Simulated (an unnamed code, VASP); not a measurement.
## SbSeBr3: VASP beside the unnamed code

```
Sb Se Br
1.0
     5.10133    0.00000    0.00000
    -2.55067    4.41789    0.00000
     0.00000    0.00000    7.04996
Sb Se Br
1 1 3
Direct
  0.00000 0.00000 0.00000
  0.33333 0.66667 0.00000
  0.00000 0.00000 0.50000
  0.66667 0.33333 0.50000
  0.33333 0.66667 0.50000
```

Alike in both runs: task relaxation of cell and atoms; functional PBE; k mesh 6 × 6 × 4; occupations gaussian, width 0.1 eV; no spin polarisation.

|  | VASP | unnamed code |
| --- | --- | --- |
| version | VASP 6.6.1 | unnamed code |
| potentials or method | VASP PAW PBE potentials, release 64 (Sb, Se, Br) | scalar-relativistic, plane waves, PAW |
| plane-wave cutoff (eV) | 600 | 420 |
| valence electrons in the cell | 32 | 52 |

|  | VASP | unnamed code | unnamed code less VASP |
| --- | --- | --- | --- |
| gap on the k mesh at the Fermi level, each at its own relaxed structure (eV) | none | none | - |
| relaxed volume (Å³/atom) | 31.48 | 31.92 | +0.443 |
| relaxed length of the cell vector where the two differ most in proportion (Å) | 6.885 | 6.990 | +0.1055 |

A gap of «none» marks a metal or a gap that the smearing closes. VASP's potentials hold 32 valence electrons a cell and the unnamed code's 52, so a difference there can come from the potentials and not from the codes.

Neither program's run includes spin-orbit coupling.

How long it took:

- unnamed code: 27 s of wall time on 1 thread of an Arm Neoverse V2, started by `dft run input.yaml --threads 1 --pin off --max-ram 2560MiB --backend cpu --events-out ev --progress --plain --runs-dir out`.

Each time is that of a single run on a shared host, so it is rough. The unnamed code's time covers its whole relaxation, of 3 steps. The unnamed code was a development build. These times show the scale of the cost.
